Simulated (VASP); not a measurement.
# Mo60S119 (a cell with a defect) in VASP: further runs

The runs below take Mo60S119 (a cell with a defect) through single point, with PBE.

All numbers are computed with VASP 6.6.1; they aren't measurements. Logs are shortened: lines on timing, memory, paths and dates and some standing lists are left out, and cuts for length are marked.

### 1 The cell of the first run

The cell holds a defect, 179 atoms: a = 15.612 Å, b = 16.224 Å, c = 12.083 Å, α = 90.00°, β = 90.00°, γ = 90.00°.

### 2 Single point, PBE

File INCAR:

```
SYSTEM = Mo60S119
PREC     = Accurate       ! precision mode
ENCUT    = 400            ! plane-wave cutoff, eV
EDIFF    = 1E-6           ! SCF threshold, eV
ISMEAR   = -1             ! smearing method
SIGMA    = 0.01           ! smearing width, eV
LREAL    = Auto         
LASPH    = .TRUE.         ! aspherical terms in the spheres
NELM     = 120            ! most SCF steps
ALGO     = Normal         ! electronic algorithm
ISIF     = 2              ! what is computed and relaxed
LWAVE    = .FALSE.        ! write WAVECAR
LCHARG   = .FALSE.        ! write CHGCAR
GGA      = PE             ! functional
NBANDS   = 872            ! bands
GGA_COMPAT= .FALSE.      
LUSENCCL = .FALSE.
```

File KPOINTS:

```
regular mesh
0
G
  1 1 1
  0 0 0
```

File POSCAR:

```
Mo60S119
1.0
   15.6116446600      0.0000001400      0.0000000000
   -0.0000001500     16.2240970400      0.0000000000
    0.0000000000      0.0000000000     12.0827026900
Mo S
60 119
Direct
    0.0001755762      0.2223227580      0.2491793498
    0.1003479801      0.0557613150      0.2494296249
   -0.0000447091      0.1111489284      0.7503228568
    0.1000059940      0.2778353073      0.7508605676
    0.0003820919      0.5551218646      0.2501818573
    0.1010435539      0.3888278017      0.2497360133
[... 171 lines left out ...]
    0.7996425994      0.7771534439      0.1201137723
    0.8999370308      0.9440836576      0.1196386303
```

Potentials or basis: VASP PAW PBE potentials, release 64 (Mo_sv, S).

On the command line:

```bash
$ cat potpaw_PBE.64/Mo_sv/POTCAR potpaw_PBE.64/S/POTCAR > POTCAR
$ mpirun -np 1 vasp_gam > vasp.out
```

OUTCAR:

```text
SYSTEM = Mo60S119
   PREC = Accurate
   ENCUT = 400
   EDIFF = 1E-6
   ISMEAR = -1
   LREAL = Auto
   LASPH = .TRUE.
   NELM = 120
   ISIF = 2
   GGA = PE

 ion  position               nearest neighbor table
   1  0.000  0.222  0.249-  64 2.39  67 2.39  63 2.39 159 2.39 163 2.39  68 2.40  54 3.12   2 3.12
                            50 3.13   6 3.13  13 3.13  49 3.13
   2  0.100  0.056  0.249-  87 2.39  67 2.39  63 2.39  80 2.39  84 2.39  91 2.40  14 3.12   1 3.12
                            50 3.13   9 3.13  21 3.13  13 3.13
   3  1.000  0.111  0.750- 161 2.39  66 2.39  65 2.39  62 2.39  61 2.39 157 2.39  52 3.12  60 3.12
                            15 3.12  12 3.12   4 3.12  51 3.12
   4  0.100  0.278  0.751-  65 2.39  70 2.39  85 2.39  89 2.39  74 2.39  61 2.39  19 3.12   7 3.12
                            15 3.12  16 3.12   3 3.12  52 3.12
   5  0.000  0.555  0.250-  71 2.39  75 2.39  76 2.39  72 2.39 171 2.39 167 2.40  54 3.12  10 3.12
                             6 3.12  58 3.13  53 3.14  17 3.14
   6  0.101  0.389  0.250-  64 2.39  68 2.39  75 2.40  71 2.40  95 2.40  99 2.42  13 3.11  17 3.11
                             5 3.12   1 3.13  54 3.14  18 3.16
   7  1.000  0.444  0.751- 169 2.39  70 2.39  73 2.39  69 2.39 165 2.39  74 2.39   8 3.12  56 3.12
                             4 3.12  52 3.12  55 3.12  19 3.12
   8  0.100  0.611  0.751-  93 2.39  73 2.39  82 2.39  69 2.39  78 2.39  97 2.39   7 3.12  23 3.12
                            20 3.12  19 3.12  11 3.12  56 3.12
   9  0.000  0.889  0.250-  80 2.39 179 2.39  83 2.39 175 2.39  79 2.39  84 2.39  21 3.13  58 3.13
[... 220 lines left out ...]
 178  0.800  0.777  0.120-  57 2.39  58 2.39  46 2.39
 179  0.900  0.944  0.120-  50 2.39   9 2.39  57 2.39

  LATTYP: Found a simple orthorhombic cell.
 ALAT       =    12.0827026900
 B/A-ratio  =     1.2920656132
 C/A-ratio  =     1.3427539729

  Lattice vectors:

 A1 = (   0.0000000000,   0.0000000000,  12.0827026900)
 A2 = (  15.6116446600,   0.0000001400,   0.0000000000)
 A3 = (  -0.0000001500,  16.2240970400,   0.0000000000)

Analysis of symmetry for initial positions (statically):
=====================================================================
 Subroutine PRICEL returns:
 Original cell was already a primitive cell.

 Routine SETGRP: Setting up the symmetry group for a
 simple orthorhombic supercell.

 Subroutine GETGRP returns: Found  1 space group operations
 (whereof  1 operations were pure point group operations)
 out of a pool of  8 trial point group operations.

The static configuration has the point symmetry C_1 .

Analysis of symmetry for dynamics (positions and initial velocities):
=====================================================================
 Subroutine PRICEL returns:
[... 169 lines left out ...]
   PSTRESS=    0.0 pullay stress
   NELECT =    1554.0000    total number of electrons
   NUPDOWN=      -1.0000    fix difference up-down
   EMIN   =  10.00;   EMAX   =-10.00  energy-range for DOS
   EFERMI =   0.00;   METHOD = LEGACY
   ISMEAR =    -1;   SIGMA  =   0.01  broadening in eV -4-tet -1-fermi 0-gaus
   EFERMI_NEDOS =   21; number of points for ismear=-14 and -15
   IALGO  =     38    algorithm
   IMIX   =      4    mixing-type and parameters
     AMIX     =   0.40;   BMIX     =  1.00
     AMIX_MAG =   1.60;   BMIX_MAG =  1.00
  volume/ion in A,a.u.               =      17.10       115.38
  Fermi-wavevector in a.u.,A,eV,Ry     =   1.306073  2.468120 23.209176  1.705826
  Thomas-Fermi vector in A             =   2.436899
   LORBIT       =      0    0 simple, 1 ext, 2 COOP (PROOUT), +10 PAW based schemes
   GGA     = PE    functional components
   LHFCALC =     F    Hartree Fock is set to
   AEXX    =    0.0000 exact exchange contribution
   IVDW    =     0    specifies the selected vdW correction
   LEPSILON=     F    determine dielectric tensor
   LRPA    =     F    only Hartree local field effects (RPA)
 non-spin polarized calculation
  energy-cutoff  :      400.00
  volume of cell :     3060.37
 maximum number of plane-waves:     27791
 NGX is ok and might be reduce to   108

 number of electron    1554.0000416 magnetization

 Free energy of the ion-electron system (eV)
  ---------------------------------------------------
  ext. energy  EPLUGINS =         0.00000000
  ---------------------------------------------------
  free energy    TOTEN  =     -1296.77374835 eV

  energy without entropy =    -1296.77374835  energy(sigma->0) =    -1296.77374835

 E-fermi :   8.3357     XC(G=0): -11.0797

 val. band max:        8.0663172564   @ k =   0.0000   0.0000   0.0000
 cond. band min:       8.6576689327   @ k =   0.0000   0.0000   0.0000
 fundamental gap:      0.5913516763
 Fermi energy:         8.3357091418

 k-point     1 :       0.0000    0.0000    0.0000
  band No.  band energies     occupation
      1     -53.3968      2.00000
      2     -53.3941      2.00000
      3     -53.3912      2.00000
      4     -53.3871      2.00000
      5     -53.3861      2.00000
      6     -53.3823      2.00000
[... 781 lines left out ...]
    788       9.2011      0.00000
    789       9.2273      0.00000
 [bands above 789 left out]

------------------------ aborting loop because EDIFF is reached ----------------------------------------

  FORCE on cell =-STRESS in cart. coord.  units (eV):
  Direction    XX          YY          ZZ          XY          YZ          ZX
  --------------------------------------------------------------------------------------
  -------------------------------------------------------------------------------------
  Total      116.0800175    116.6201219     92.8551352      0.0007195      0.0066097      0.0013704
  in kB       60.7707736     61.0535317     48.6119706      0.0003767      0.0034603      0.0007175
  external PRESSURE =      56.8120920 kB  Pullay stress =       0.0000000 kB

 VOLUME and BASIS-vectors are now :
 -----------------------------------------------------------------------------
  energy-cutoff  :      400.00
  volume of cell :     3060.37
      direct lattice vectors                 reciprocal lattice vectors
    15.611644660  0.000000140  0.000000000     0.064054750  0.000000001 -0.000000000
    -0.000000150 16.224097040  0.000000000    -0.000000001  0.061636712  0.000000000
     0.000000000  0.000000000 12.082702690     0.000000000 -0.000000000  0.082762940

 POSITION                                       TOTAL-FORCE (eV/Angst)
 -----------------------------------------------------------------------------------
      0.00274      3.60699      3.01076         0.000237     -0.000079      0.000763
      1.56660      0.90468      3.01378        -0.000496     -0.000414      0.000006
     15.61095      1.80329      9.06593         0.000110      0.000125     -0.000164
      1.56126      4.50763      9.07242        -0.000127      0.000105     -0.000480
      0.00596      9.00635      3.02287         0.000010     -0.000233     -0.000279
      1.57746      6.30838      3.01749        -0.000346     -0.000427     -0.000562
[... 171 lines left out ...]
     12.48374     12.60861      1.45130         0.000091     -0.000006      0.012630
     14.04950     15.31691      1.44556         0.000183      0.000041      0.012785
 -----------------------------------------------------------------------------------
    total drift:                                0.000977      0.003607     -0.001572

  FREE ENERGIE OF THE ION-ELECTRON SYSTEM (eV)
  ---------------------------------------------------
  free  energy   TOTEN  =     -1296.7737483516 eV

  energy  without entropy=    -1296.7737483516  energy(sigma->0) =    -1296.77374835
```

OSZICAR:

```text
N       E                     dE             d eps       ncg     rms          rms(c)
DAV:   1     0.196436602899E+05    0.19644E+05   -0.83771E+05  1952   0.148E+03
DAV:   2     0.727470977718E+03   -0.18916E+05   -0.18413E+05  2136   0.461E+02
DAV:   3    -0.126205404134E+04   -0.19895E+04   -0.19177E+04  2144   0.130E+02
[... 11 lines left out ...]
DAV:  15    -0.129677366647E+04   -0.22683E-04   -0.95225E-04  2280   0.391E-02    0.249E-01
DAV:  16    -0.129677374048E+04   -0.74007E-04   -0.30719E-04  2168   0.236E-02    0.133E-01
DAV:  17    -0.129677374729E+04   -0.68092E-05   -0.11594E-04  2304   0.145E-02    0.718E-02
DAV:  18    -0.129677374761E+04   -0.32275E-06   -0.49548E-05  2296   0.840E-03    0.308E-02
DAV:  19    -0.129677374876E+04   -0.11477E-05   -0.11154E-05  2000   0.431E-03    0.124E-02
DAV:  20    -0.129677374835E+04    0.40701E-06   -0.29987E-06  1432   0.220E-03
   1 F= -.12967737E+04 E0= -.12967737E+04  d E =-.112508E-11
```

Run time: 6.9 min. Hardware: 1 × NVIDIA H100 80GB with 1 thread of AMD EPYC 7R13 (Zen 3), shared host; peak memory 2.4 GiB.

What came out:

* Free energy: -1296.7737 eV
* Pressure: 5.7 GPa
* Largest force: 0.014 eV/Å

Caveat: the k points lie up to 0.52 Å⁻¹ apart.

[end of part 1 of 2]
